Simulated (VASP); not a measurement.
# TiB2 in VASP: further runs

The runs below take TiB2 through electric field gradients, with PBEsol.

Program: VASP 6.6.1. These are calculated values, not measurements. Logs are shortened: lines on timing, memory, paths and dates and some standing lists are left out, and cuts for length are marked.

**1. The cell of the first run**

The structure is hexagonal, space group P6/mmm (No. 191). The conventional cell has a = 3.120 Å, b = 3.120 Å, c = 3.228 Å, α = 90.00°, β = 90.00°, γ = 120.00°. Within 3.3 Å of Ti (site symmetry 6/mmm) lie 12 B at 2.42 Å and 8 Ti at 3.12 to 3.23 Å. B (site symmetry -6m2) has 3 B at 1.80 Å and 6 Ti at 2.42 Å within 2.5 Å.

**2. Electric field gradients, PBEsol (equal xx and yy strain of +3 %)**

The input, INCAR:

```
SYSTEM = TiB2
PREC = Accurate ; ENCUT = 420
EDIFF = 1E-8 ; ISMEAR = -1
SIGMA = 0.08 ; LREAL = .False.
LASPH = .True. ; NELM = 120
ALGO = Normal ; ISIF = 2
LWAVE = .False. ; LCHARG = .False.
GGA = PS ; LEFG = .True.
NBANDS = 16 ; GGA_COMPAT = .False.
```

The input, KPOINTS:

```
Automatic mesh
0
Gamma
  15 15 13
  0 0 0
```

The input, POSCAR:

```
TiB2
1.0
    3.1200741476      0.0000000000      0.0000000000
   -1.5600370738      2.7020634736      0.0000000000
    0.0000000000      0.0000000000      3.2284000000
Ti B
1 2
Direct
    0.0000000000      0.0000000000      0.0000000000
    0.3333333333      0.6666666667      0.5000000000
    0.6666666667      0.3333333333      0.5000000000
```

Potentials or basis: VASP PAW PBE potentials, release 64 (Ti_sv, B).

The run is started by

```
$ cat potpaw_PBE.64/Ti_sv/POTCAR potpaw_PBE.64/B/POTCAR > POTCAR
$ mpirun -np 1 vasp_std > vasp.out
```

OUTCAR:

```text
SYSTEM = TiB2
   PREC = Accurate
   ENCUT = 420
   EDIFF = 1E-8
   ISMEAR = -1
   LREAL = .False.
   LASPH = .True.
   NELM = 120
   ISIF = 2
   GGA = PS

 ion  position               nearest neighbor table
   1  0.000  0.000  0.000-   2 2.42   3 2.42   2 2.42   3 2.42   3 2.42   3 2.42   2 2.42   2 2.42
                             3 2.42   3 2.42   2 2.42   2 2.42
   2  0.333  0.667  0.500-   3 1.80   3 1.80   3 1.80   1 2.42   1 2.42   1 2.42   1 2.42   1 2.42
                             1 2.42
   3  0.667  0.333  0.500-   2 1.80   2 1.80   2 1.80   1 2.42   1 2.42   1 2.42   1 2.42   1 2.42
                             1 2.42

  LATTYP: Found a hexagonal cell.
 ALAT       =     3.1200741476
 C/A-ratio  =     1.0347189994

  Lattice vectors:

 A1 = (   3.1200741476,   0.0000000000,   0.0000000000)
 A2 = (  -1.5600370738,   2.7020634736,   0.0000000000)
 A3 = (   0.0000000000,   0.0000000000,   3.2284000000)

Analysis of symmetry for initial positions (statically):
=====================================================================
 Subroutine PRICEL returns:
 Original cell was already a primitive cell.

 Routine SETGRP: Setting up the symmetry group for a
 hexagonal supercell.

 Subroutine GETGRP returns: Found 24 space group operations
 (whereof 24 operations were pure point group operations)
 out of a pool of 24 trial point group operations.

The static configuration has the point symmetry D_6h.

Analysis of symmetry for dynamics (positions and initial velocities):
=====================================================================
 Subroutine PRICEL returns:
 Original cell was already a primitive cell.

 Routine SETGRP: Setting up the symmetry group for a
 hexagonal supercell.

 Subroutine GETGRP returns: Found 24 space group operations
 (whereof 24 operations were pure point group operations)
 out of a pool of 24 trial point group operations.

The dynamic configuration has the point symmetry D_6h.

 Subroutine INISYM returns: Found 24 space group operations
 (whereof 24 operations are pure point group operations),
 and found     1 'primitive' translations

----------------------------------------------------------------------------------------

                                     Primitive cell

  volume of cell :      27.2175

  direct lattice vectors                    reciprocal lattice vectors
     3.120074148  0.000000000  0.000000000     0.320505204  0.185043766  0.000000000
    -1.560037074  2.702063474  0.000000000     0.000000000  0.370087531  0.000000000
     0.000000000  0.000000000  3.228400000     0.000000000  0.000000000  0.309750960

  length of vectors
     3.120074148  3.120074148  3.228400000     0.370087531  0.370087531  0.309750960

  position of ions in fractional coordinates (direct lattice)
     0.000000000  0.000000000  0.000000000
     0.333333333  0.666666667  0.500000000
     0.666666667  0.333333333  0.500000000

  ion indices of the primitive-cell ions
   primitive index   ion index
                 1           1
                 2           2
                 3           3

----------------------------------------------------------------------------------------

 KPOINTS: Automatic mesh

Automatic generation of k-mesh.
 Grid dimensions read from file:
 generate k-points for:   15   15   13

 Generating k-lattice:

  Cartesian coordinates                     Fractional coordinates (reciprocal lattice)
     0.021367014  0.012336251  0.000000000     0.066666667 -0.000000000  0.000000000
     0.000000000  0.024672502  0.000000000     0.000000000  0.066666667  0.000000000
     0.000000000  0.000000000  0.023826997     0.000000000  0.000000000  0.076923077

  Length of vectors
     0.024672502  0.024672502  0.023826997

  Shift w.r.t. Gamma in fractional coordinates (k-lattice)
     0.000000000  0.000000000  0.000000000
[... 35 lines left out ...]
   total plane-waves  NPLWV =  13824
   dimension x,y,z NGX =    24 NGY =   24 NGZ =   24
   dimension x,y,z NGXF=    48 NGYF=   48 NGZF=   48
   ions per type =               1   2
   NGX,Y,Z   is equivalent  to a cutoff of  12.79, 12.79, 12.36 a.u.
   NGXF,Y,Z  is equivalent  to a cutoff of  25.58, 25.58, 24.72 a.u.
 SYSTEM =  TiB2
   PREC   = accura    normal or accurate (medium, high low for compatibility)
   ISTART =      0    job   : 0-new  1-cont  2-samecut
   ICHARG =      2    charge: 1-file 2-atom 10-const
   ISPIN  =      1    spin polarized calculation?
   LNONCOLLINEAR =      F non collinear calculations
   LSORBIT =      F    spin-orbit coupling
   LASPH  =      T    aspherical Exc in radial PAW
   ENCUT  =  420.0 eV  30.87 Ry    5.56 a.u.   5.21  5.21  5.39*2*pi/ulx,y,z
   NELM   =    120;   NELMIN=  2; NELMDL= -5     # of ELM steps
   EDIFF  = 0.1E-07   stopping-criterion for ELM
   LREAL  =      F    real-space projection
   EDIFFG = 0.1E-06   stopping-criterion for IOM
   NSW    =      0    number of steps for IOM
   IBRION =     -1    ionic relax: 0-MD 1-quasi-New 2-CG
   NFREE  =      0    steps in history (QN), initial steepest desc. (CG)
   ISIF   =      2    stress and relaxation
   ISYM   =      2    0-nonsym 1-usesym 2-fastsym
   POTIM  = 0.5000    time-step for ionic-motion
   TEBEG  =    0.0;   TEEND  =   0.0 temperature during run
   PSTRESS=    0.0 pullay stress
   NELECT =      18.0000    total number of electrons
   NUPDOWN=      -1.0000    fix difference up-down
   EMIN   =  10.00;   EMAX   =-10.00  energy-range for DOS
   EFERMI =   0.00;   METHOD = LEGACY
   ISMEAR =    -1;   SIGMA  =   0.08  broadening in eV -4-tet -1-fermi 0-gaus
   EFERMI_NEDOS =   21; number of points for ismear=-14 and -15
   IALGO  =     38    algorithm
   IMIX   =      4    mixing-type and parameters
     AMIX     =   0.40;   BMIX     =  1.00
     AMIX_MAG =   1.60;   BMIX_MAG =  1.00
  volume/ion in A,a.u.               =       9.07        61.22
  Fermi-wavevector in a.u.,A,eV,Ry     =   1.426318  2.695350 27.679466  2.034383
  Thomas-Fermi vector in A             =   2.546608
   LORBIT       =      0    0 simple, 1 ext, 2 COOP (PROOUT), +10 PAW based schemes
   GGA     = PS    functional components
   LHFCALC =     F    Hartree Fock is set to
   AEXX    =    0.0000 exact exchange contribution
   IVDW    =     0    specifies the selected vdW correction
   LEPSILON=     F    determine dielectric tensor
   LRPA    =     F    only Hartree local field effects (RPA)
 non-spin polarized calculation
  energy-cutoff  :      420.00
  volume of cell :       27.22
 maximum number of plane-waves:       545
 NGX is ok and might be reduce to    24

 number of electron      18.0000003 magnetization

 Free energy of the ion-electron system (eV)
  ---------------------------------------------------
  ext. energy  EPLUGINS =         0.00000000
  ---------------------------------------------------
  free energy    TOTEN  =       -25.65273536 eV

  energy without entropy =      -25.64392425  energy(sigma->0) =      -25.64832981

 E-fermi :   9.2718     XC(G=0): -12.5959

 val. band max:        9.2519744170   @ k =   0.1333   0.1333   0.2308
 cond. band min:       9.2787281011   @ k =   0.0667   0.0000   0.2308
 fundamental gap:      0.0267536841
 Fermi energy:         9.2717615693

 k-point     1 :       0.0000    0.0000    0.0000
  band No.  band energies     occupation
      1     -47.5205      2.00000
      2     -23.9465      2.00000
      3     -23.7093      2.00000
      4     -23.7093      2.00000
      5      -3.8211      2.00000
      6       6.6285      2.00000
[... 433 lines left out ...]
      3     -23.8922      2.00000
      4     -23.8491      2.00000
      5       0.4957      2.00000
      6       0.7261      2.00000
[... 8 lines left out ...]
     15      17.7726      0.00000
     16      18.4026      0.00000

 [... further k-points ...]

------------------------ aborting loop because EDIFF is reached ----------------------------------------

  FORCE on cell =-STRESS in cart. coord.  units (eV):
  Direction    XX          YY          ZZ          XY          YZ          ZX
  --------------------------------------------------------------------------------------
  -------------------------------------------------------------------------------------
  Total       -3.8371144     -3.8371144     -1.9701904      0.0000000      0.0000000      0.0000000
  in kB     -225.8746668   -225.8746668   -115.9767625      0.0000000      0.0000000      0.0000000
  external PRESSURE =    -189.2420321 kB  Pullay stress =       0.0000000 kB

 VOLUME and BASIS-vectors are now :
 -----------------------------------------------------------------------------
  energy-cutoff  :      420.00
  volume of cell :       27.22
      direct lattice vectors                 reciprocal lattice vectors
     3.120074148  0.000000000  0.000000000     0.320505204  0.185043766  0.000000000
    -1.560037074  2.702063474  0.000000000     0.000000000  0.370087531  0.000000000
     0.000000000  0.000000000  3.228400000     0.000000000  0.000000000  0.309750960

 POSITION                                       TOTAL-FORCE (eV/Angst)
 -----------------------------------------------------------------------------------
      0.00000      0.00000      0.00000        -0.000000      0.000000      0.000000
     -0.00000      1.80138      1.61420         0.000000      0.000000     -0.000000
      1.56004      0.90069      1.61420        -0.000000      0.000000      0.000000
 -----------------------------------------------------------------------------------
    total drift:                               -0.000000      0.000000      0.000000

  FREE ENERGIE OF THE ION-ELECTRON SYSTEM (eV)
  ---------------------------------------------------
  free  energy   TOTEN  =       -25.6527353608 eV

  energy  without entropy=      -25.6439242509  energy(sigma->0) =      -25.64832981

 Electric field gradients (V/A^2)
---------------------------------------------------------------------
 ion       V_xx      V_yy      V_zz      V_xy      V_xz      V_yz
---------------------------------------------------------------------
   1      -6.812    -6.812    13.625    -0.000    -0.000    -0.000
   2      -1.691    -1.691     3.382    -0.000     0.000     0.000
   3      -1.691    -1.691     3.382    -0.000     0.000     0.000
---------------------------------------------------------------------

 Electric field gradients after diagonalization (V/A^2)
 (convention: |V_zz| > |V_xx| > |V_yy|)
----------------------------------------------------------------------
 ion       V_xx      V_yy      V_zz     asymmetry (V_yy - V_xx)/ V_zz
----------------------------------------------------------------------
   1      -6.812    -6.812    13.625       0.000
   2      -1.691    -1.691     3.382       0.000
   3      -1.691    -1.691     3.382       0.000
----------------------------------------------------------------------

           NMR quadrupolar parameters

 Cq : quadrupolar parameter    Cq=e*Q*V_zz/h
 eta: asymmetry parameters     (V_yy - V_xx)/ V_zz
 Q  : nuclear electric quadrupole moment in mb (millibarn)
----------------------------------------------------------------------
 ion       Cq(MHz)       eta       Q (mb)
----------------------------------------------------------------------
   1       0.033       0.000       1.000
   2       0.008       0.000       1.000
   3       0.008       0.000       1.000
----------------------------------------------------------------------
```

Run time: 55 s. Hardware: 1 thread of Intel Xeon 8481C, shared host; peak memory 0.18 GiB.

What came out:

```yaml
Free_energy: -25.6527 eV
Pressure: -18.9 GPa
Band_gap_on_the_k_mesh: zero (bands 9 and 10 overlap by 0.74 eV)
Largest_electric_field_gradient_by_atom: Ti +13.6; B +3.4 V/Å²
```

Stress tensor (GPa, compression positive):
```
-22.59   0.00   0.00
  0.00 -22.59   0.00
  0.00   0.00 -11.60
```

Levels at points of the mesh, in eV from the Fermi level:
```csv
k point,band 7,band 8,band 9,band 10,band 11,band 12
"(0.00, 0.00, 0.00)",-2.64,-1.94,-1.92,1.76,1.76,3.59
```

Electric field gradients, principal values (V/Å²):
```csv
atom,least,middle,greatest (by size)
1 Ti,-6.812,-6.812,13.625
2 B,-1.691,-1.691,3.382
3 B,-1.691,-1.691,3.382
```

Caveat: the cell differs from its parent crystal (equal xx and yy strain of +3 %); the stress differs along the axes, from -23 to -12 GPa; without QUAD_EFG the Cq values of the log hold for a quadrupole moment of 1 mb, not for the nuclei; the PAW data sets were made with another functional, which shifts forces and pressure a little.

**3. Electric field gradients, PBEsol (equal xy, yz and zx shear strains of -2 %)**

The input, INCAR:

```
SYSTEM = TiB2
PREC = Accurate ; ENCUT = 520
EDIFF = 1E-8 ; ISMEAR = -1
SIGMA = 0.08 ; LREAL = .FALSE.
LASPH = .TRUE. ; NELM = 60
ALGO = Normal ; ISIF = 2
LWAVE = .FALSE. ; LCHARG = .FALSE.
GGA = PS ; LEFG = .TRUE.
NBANDS = 16
```

The input, KPOINTS:

```
regular mesh
0
G
  15 15 13
  0 0 0
```

The input, POSCAR:

```
TiB2
1.0
    3.0291982016     -0.0302919820     -0.0302919820
   -1.5408327268      2.6385085867     -0.0110876350
   -0.0322840000     -0.0322840000      3.2284000000
Ti B
1 2
Direct
    0.0000000000      0.0000000000      0.0000000000
    0.3333333333      0.6666666667      0.5000000000
    0.6666666667      0.3333333333      0.5000000000
```

Potentials or basis: VASP PAW PBE potentials, release 64 (Ti_sv, B).

The run is started by

```
$ cat potpaw_PBE.64/Ti_sv/POTCAR potpaw_PBE.64/B/POTCAR > POTCAR
$ mpirun -np 1 vasp_std > vasp.out
```

OUTCAR:

```text
SYSTEM = TiB2
   PREC = Accurate
   ENCUT = 520
   EDIFF = 1E-8
   ISMEAR = -1
   LREAL = .FALSE.
   LASPH = .TRUE.
   NELM = 60
   ISIF = 2
   GGA = PS

 ion  position               nearest neighbor table
   1  0.000  0.000  0.000-   3 2.34   2 2.34   3 2.36   2 2.36   2 2.38   3 2.38   2 2.40   3 2.40
                             2 2.40   3 2.40   3 2.40   2 2.40
   2  0.333  0.667  0.500-   3 1.73   3 1.75   3 1.76   1 2.34   1 2.36   1 2.38   1 2.40   1 2.40
                             1 2.40
   3  0.667  0.333  0.500-   2 1.73   2 1.75   2 1.76   1 2.34   1 2.36   1 2.38   1 2.40   1 2.40
                             1 2.40

  LATTYP: Found a triclinic cell.
[... 688 lines left out ...]
 ion       V_xx      V_yy      V_zz      V_xy      V_xz      V_yz
---------------------------------------------------------------------
   1      -9.251    -9.238    18.489    -5.700   -10.128   -10.132
   2      -2.337    -2.306     4.643    -0.946    -0.698    -0.699
   3      -2.337    -2.306     4.643    -0.946    -0.698    -0.699
---------------------------------------------------------------------

 Electric field gradients after diagonalization (V/A^2)
 (convention: |V_zz| > |V_xx| > |V_yy|)
----------------------------------------------------------------------
 ion       V_xx      V_yy      V_zz     asymmetry (V_yy - V_xx)/ V_zz
----------------------------------------------------------------------
   1     -20.244    -3.544    23.788       0.702
   2      -3.389    -1.375     4.765       0.423
   3      -3.389    -1.375     4.765       0.423
----------------------------------------------------------------------

           NMR quadrupolar parameters

 Cq : quadrupolar parameter    Cq=e*Q*V_zz/h
 eta: asymmetry parameters     (V_yy - V_xx)/ V_zz
 Q  : nuclear electric quadrupole moment in mb (millibarn)
----------------------------------------------------------------------
 ion       Cq(MHz)       eta       Q (mb)
----------------------------------------------------------------------
   1       0.058       0.702       1.000
   2       0.012       0.423       1.000
   3       0.012       0.423       1.000
----------------------------------------------------------------------
```

OSZICAR:

```text
N       E                     dE             d eps       ncg     rms          rms(c)
DAV:   1     0.120091112403E+03    0.12009E+03   -0.90043E+03 46872   0.128E+03
DAV:   2    -0.237447958131E+02   -0.14384E+03   -0.13894E+03 50312   0.341E+02
DAV:   3    -0.306672234840E+02   -0.69224E+01   -0.68617E+01 68328   0.728E+01
DAV:   4    -0.308286794502E+02   -0.16146E+00   -0.16137E+00 56232   0.993E+00
DAV:   5    -0.308331098047E+02   -0.44304E-02   -0.44302E-02 67936   0.137E+00    0.170E+01
DAV:   6    -0.257731289704E+02    0.50600E+01   -0.20162E+01 67656   0.487E+01    0.381E+00
DAV:   7    -0.257624901671E+02    0.10639E-01   -0.10165E+00 50248   0.115E+01    0.341E+00
DAV:   8    -0.257639574942E+02   -0.14673E-02   -0.87357E-02 78536   0.252E+00    0.677E-01
DAV:   9    -0.257610008264E+02    0.29567E-02   -0.35677E-02 59632   0.237E+00    0.234E-01
DAV:  10    -0.257606027196E+02    0.39811E-03   -0.27069E-03 60560   0.635E-01    0.663E-02
DAV:  11    -0.257606252276E+02   -0.22508E-04   -0.31452E-04 69080   0.187E-01    0.529E-02
DAV:  12    -0.257606060001E+02    0.19228E-04   -0.94844E-05 56368   0.123E-01    0.106E-02
DAV:  13    -0.257606054791E+02    0.52100E-06   -0.52095E-06 59112   0.231E-02    0.170E-03
DAV:  14    -0.257606054280E+02    0.51073E-07   -0.28034E-07 58880   0.520E-03    0.581E-04
DAV:  15    -0.257606054408E+02   -0.12807E-07   -0.33316E-08 59592   0.135E-03    0.470E-04
DAV:  16    -0.257606054423E+02   -0.14625E-08   -0.28852E-09 29632   0.460E-04
   1 F= -.25760605E+02 E0= -.25756593E+02  d E =-.802507E-02
```

It took 10 min on 1 thread of Intel Xeon (Emerald Rapids), shared host; peak memory 0.64 GiB.

Results:

| Item | Value |
| --- | --- |
| Free energy | -25.7606 eV |
| Pressure | -4.4 GPa |
| Largest force | 0.072 eV/Å |
| Band gap on the k mesh | zero (bands 9 and 10 overlap by 0.37 eV) |
| Largest electric field gradient by atom | Ti +23.8; B +4.8 V/Å² |

Forces on the atoms (eV/Å):
```
Ti   0.000  0.000  0.000
B    0.072  0.006 -0.005
B   -0.072 -0.006  0.005
```

Electric field gradients, principal values (V/Å²):
```csv
atom,least,middle,greatest (by size)
1 Ti,-3.544,-20.244,23.788
2 B,-1.375,-3.389,4.765
3 B,-1.375,-3.389,4.765
```

Caveat: the cell differs from its parent crystal (equal xy, yz and zx shear strains of -2 %); the cell stands under tension; without QUAD_EFG the Cq values of the log hold for a quadrupole moment of 1 mb, not for the nuclei; the PAW data sets were made with another functional, which shifts forces and pressure a little.

(Part 1 of 2 ends here.)

The gap in the log of VASP goes by the Fermi energy; the results here count the filled bands.